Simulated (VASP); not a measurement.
# Yb (Fm-3m) in VASP: notebook, part 3 of 3

VASP 6.6.1. Earlier steps stand in the parts before.

**5. Electric field gradients, PBE**

This run uses another cell than the first one, of 35.61 Å³/atom, 1.063 times its volume.

INCAR reads:

```
PREC     = Accurate       # precision mode
ENCUT    = 520            # plane-wave cutoff, eV
EDIFF    = 1E-8           # SCF threshold, eV
ISMEAR   = -1             # smearing method
SIGMA    = 0.05           # smearing width, eV
LREAL    = False          # projectors in reciprocal space
LASPH    = True           # aspherical terms in the spheres
NELM     = 60             # most SCF steps
ALGO     = Normal         # electronic algorithm
ISIF     = 2              # what is computed and relaxed
LWAVE    = False          # write WAVECAR
LCHARG   = False          # write CHGCAR
GGA      = PE             # functional
LEFG     = True         
NBANDS   = 18             # bands
```

KPOINTS reads:

```
Automatic mesh
0
Gamma
  13 13 13
```

POSCAR reads:

```
Yb
1.0
    0.0000000000      2.6112781245      2.6112781245
    2.6112781245      0.0000000000      2.6112781245
    2.6112781245      2.6112781245      0.0000000000
Yb
1
Direct
    0.0000000000      0.0000000000      0.0000000000
```

Potentials or basis: VASP PAW PBE potentials, release 64 (Yb).

Launch:

```sh
> cat potpaw_PBE.64/Yb/POTCAR > POTCAR
> mpirun -np 1 vasp_std > vasp.out
```

OUTCAR:

```text
PREC = Accurate
   ENCUT = 520
   EDIFF = 1E-8
   ISMEAR = -1
   LREAL = False
   LASPH = True
   NELM = 60
   ISIF = 2
   GGA = PE

 ion  position               nearest neighbor table
   1  0.000  0.000  0.000-

  LATTYP: Found a face centered cubic cell.
 ALAT       =     5.2225562490

  Lattice vectors:

 A1 = (   0.0000000000,   2.6112781245,   2.6112781245)
 A2 = (   2.6112781245,   0.0000000000,   2.6112781245)
 A3 = (   2.6112781245,   2.6112781245,   0.0000000000)

Analysis of symmetry for initial positions (statically):
=====================================================================
 Subroutine PRICEL returns:
 Original cell was already a primitive cell.

 Routine SETGRP: Setting up the symmetry group for a
 face centered cubic supercell.

 Subroutine GETGRP returns: Found 48 space group operations
 (whereof 48 operations were pure point group operations)
 out of a pool of 48 trial point group operations.

The static configuration has the point symmetry O_h .

Analysis of symmetry for dynamics (positions and initial velocities):
=====================================================================
 Subroutine PRICEL returns:
 Original cell was already a primitive cell.

 Routine SETGRP: Setting up the symmetry group for a
 face centered cubic supercell.

 Subroutine GETGRP returns: Found 48 space group operations
 (whereof 48 operations were pure point group operations)
 out of a pool of 48 trial point group operations.

The dynamic configuration has the point symmetry O_h .

 Subroutine INISYM returns: Found 48 space group operations
 (whereof 48 operations are pure point group operations),
 and found     1 'primitive' translations

----------------------------------------------------------------------------------------

                                     Primitive cell

  volume of cell :      35.6114

  direct lattice vectors                    reciprocal lattice vectors
     0.000000000  2.611278125  2.611278125    -0.191477114  0.191477114  0.191477114
     2.611278125  0.000000000  2.611278125     0.191477114 -0.191477114  0.191477114
     2.611278125  2.611278125  0.000000000     0.191477114  0.191477114 -0.191477114

  length of vectors
     3.692904939  3.692904939  3.692904939     0.331648091  0.331648091  0.331648091

  position of ions in fractional coordinates (direct lattice)
     0.000000000  0.000000000  0.000000000

  ion indices of the primitive-cell ions
   primitive index   ion index
                 1           1

----------------------------------------------------------------------------------------

 KPOINTS: Automatic mesh

Automatic generation of k-mesh.
 Grid dimensions read from file:
[... 61 lines left out ...]
   LSORBIT =      F    spin-orbit coupling
   LASPH  =      T    aspherical Exc in radial PAW
   ENCUT  =  520.0 eV  38.22 Ry    6.18 a.u.   6.87  6.87  6.87*2*pi/ulx,y,z
   NELM   =     60;   NELMIN=  2; NELMDL= -5     # of ELM steps
   EDIFF  = 0.1E-07   stopping-criterion for ELM
   LREAL  =      F    real-space projection
   EDIFFG = 0.1E-06   stopping-criterion for IOM
   NSW    =      0    number of steps for IOM
   IBRION =     -1    ionic relax: 0-MD 1-quasi-New 2-CG
   NFREE  =      0    steps in history (QN), initial steepest desc. (CG)
   ISIF   =      2    stress and relaxation
   ISYM   =      2    0-nonsym 1-usesym 2-fastsym
   POTIM  = 0.5000    time-step for ionic-motion
   TEBEG  =    0.0;   TEEND  =   0.0 temperature during run
   PSTRESS=    0.0 pullay stress
   NELECT =      24.0000    total number of electrons
   NUPDOWN=      -1.0000    fix difference up-down
   EMIN   =  10.00;   EMAX   =-10.00  energy-range for DOS
   EFERMI =   0.00;   METHOD = LEGACY
   ISMEAR =    -1;   SIGMA  =   0.05  broadening in eV -4-tet -1-fermi 0-gaus
   EFERMI_NEDOS =   21; number of points for ismear=-14 and -15
   IALGO  =     38    algorithm
   IMIX   =      4    mixing-type and parameters
     AMIX     =   0.40;   BMIX     =  1.00
     AMIX_MAG =   1.60;   BMIX_MAG =  1.00
  volume/ion in A,a.u.               =      35.61       240.32
  Fermi-wavevector in a.u.,A,eV,Ry     =   1.435320  2.712362 28.029960  2.060144
  Thomas-Fermi vector in A             =   2.554632
   LORBIT       =      0    0 simple, 1 ext, 2 COOP (PROOUT), +10 PAW based schemes
   GGA     = PE    functional components
   LHFCALC =     F    Hartree Fock is set to
   AEXX    =    0.0000 exact exchange contribution
   IVDW    =     0    specifies the selected vdW correction
   LEPSILON=     F    determine dielectric tensor
   LRPA    =     F    only Hartree local field effects (RPA)
 non-spin polarized calculation
  energy-cutoff  :      520.00
  volume of cell :       35.61
 maximum number of plane-waves:       972
   NGX = 13   NGY = 13   NGZ = 13

 number of electron      24.0000013 magnetization

 Free energy of the ion-electron system (eV)
  ---------------------------------------------------
  ext. energy  EPLUGINS =         0.00000000
  ---------------------------------------------------
  free energy    TOTEN  =        -3.57199010 eV

  energy without entropy =       -3.55960151  energy(sigma->0) =       -3.56579580

 E-fermi :   1.6387     XC(G=0):  -9.4816

 val. band max:        1.6108675945   @ k =  -0.3077   0.3846   0.1538
 cond. band min:       1.6473745020   @ k =  -0.3846   0.3077   0.0769
 fundamental gap:      0.0365069075
 Fermi energy:         1.6387020362

 k-point     1 :       0.0000    0.0000    0.0000
  band No.  band energies     occupation
      1     -50.1028      2.00000
      2     -22.2852      2.00000
      3     -22.2852      2.00000
      4     -22.2852      2.00000
      5      -3.5739      2.00000
      6       1.1406      1.99991
[... 481 lines left out ...]
      5      -0.2039      2.00000
      6       1.1793      1.99980
[... 10 lines left out ...]
     17       8.2640      0.00000
     18       9.1643      0.00000

 [... further k-points ...]

------------------------ aborting loop because EDIFF is reached ----------------------------------------

  FORCE on cell =-STRESS in cart. coord.  units (eV):
  Direction    XX          YY          ZZ          XY          YZ          ZX
  --------------------------------------------------------------------------------------
  -------------------------------------------------------------------------------------
  Total       -0.0483633     -0.0483633     -0.0483633     -0.0000000      0.0000000     -0.0000000
  in kB       -2.1758915     -2.1758915     -2.1758915     -0.0000000      0.0000000     -0.0000000
  external PRESSURE =      -2.1758915 kB  Pullay stress =       0.0000000 kB

 VOLUME and BASIS-vectors are now :
 -----------------------------------------------------------------------------
  energy-cutoff  :      520.00
  volume of cell :       35.61
      direct lattice vectors                 reciprocal lattice vectors
     0.000000000  2.611278125  2.611278125    -0.191477114  0.191477114  0.191477114
     2.611278125  0.000000000  2.611278125     0.191477114 -0.191477114  0.191477114
     2.611278125  2.611278125  0.000000000     0.191477114  0.191477114 -0.191477114

 POSITION                                       TOTAL-FORCE (eV/Angst)
 -----------------------------------------------------------------------------------
      0.00000      0.00000      0.00000         0.000000      0.000000      0.000000
 -----------------------------------------------------------------------------------
    total drift:                               -0.000000     -0.000000     -0.000000

  FREE ENERGIE OF THE ION-ELECTRON SYSTEM (eV)
  ---------------------------------------------------
  free  energy   TOTEN  =        -3.5719900966 eV

  energy  without entropy=       -3.5596015082  energy(sigma->0) =       -3.56579580

 Electric field gradients (V/A^2)
---------------------------------------------------------------------
 ion       V_xx      V_yy      V_zz      V_xy      V_xz      V_yz
---------------------------------------------------------------------
   1      -0.000    -0.000    -0.000     0.003     0.003     0.003
---------------------------------------------------------------------

 Electric field gradients after diagonalization (V/A^2)
 (convention: |V_zz| > |V_xx| > |V_yy|)
----------------------------------------------------------------------
 ion       V_xx      V_yy      V_zz     asymmetry (V_yy - V_xx)/ V_zz
----------------------------------------------------------------------
   1      -0.003    -0.003     0.006       0.000
----------------------------------------------------------------------

           NMR quadrupolar parameters

 Cq : quadrupolar parameter    Cq=e*Q*V_zz/h
 eta: asymmetry parameters     (V_yy - V_xx)/ V_zz
 Q  : nuclear electric quadrupole moment in mb (millibarn)
----------------------------------------------------------------------
 ion       Cq(MHz)       eta       Q (mb)
----------------------------------------------------------------------
   1       0.000       0.000       1.000
----------------------------------------------------------------------
```

Wall time 2.3 min (1 thread of Intel Xeon Platinum 8259CL at 2.50GHz (Skylake/Cascade Lake), shared host); peak memory 0.2 GiB.

What came out:

```
Free energy            : -3.5720 eV
Pressure               : -0.2 GPa
Band gap on the k mesh : 0.04 eV, indirect (least direct gap 0.16 eV)
```

Caveat: without QUAD_EFG the Cq values of the log hold for a quadrupole moment of 1 mb, not for the nuclei; spin-orbit coupling is left out, which moves the levels of the heavy elements. Spin polarisation is off, so any magnetic state and its effect on volume and gap are missing.

**6. Summary**

```tsv
cell	gap on the mesh (eV)	pressure (GPa)
a = 3.618 Å, angles 60.0°, 1 atom	0.03	1.1
a = 3.668 Å, angles 60.0°, 1 atom	0.04	0.1
a = 3.693 Å, angles 60.0°, 1 atom	0.04	-0.2
```

Alike in all rows: task electric field gradients; level PBE; potentials or basis VASP PAW PBE potentials, release 64 (Yb); no spin polarisation; k mesh 13 × 13 × 13; cutoff (eV) 520; smearing fermi-dirac 0.05 eV.

Caveats: spin-orbit coupling is left out, which moves the levels of the heavy elements.

Absolute energies hang on the potentials; compare differences alone.
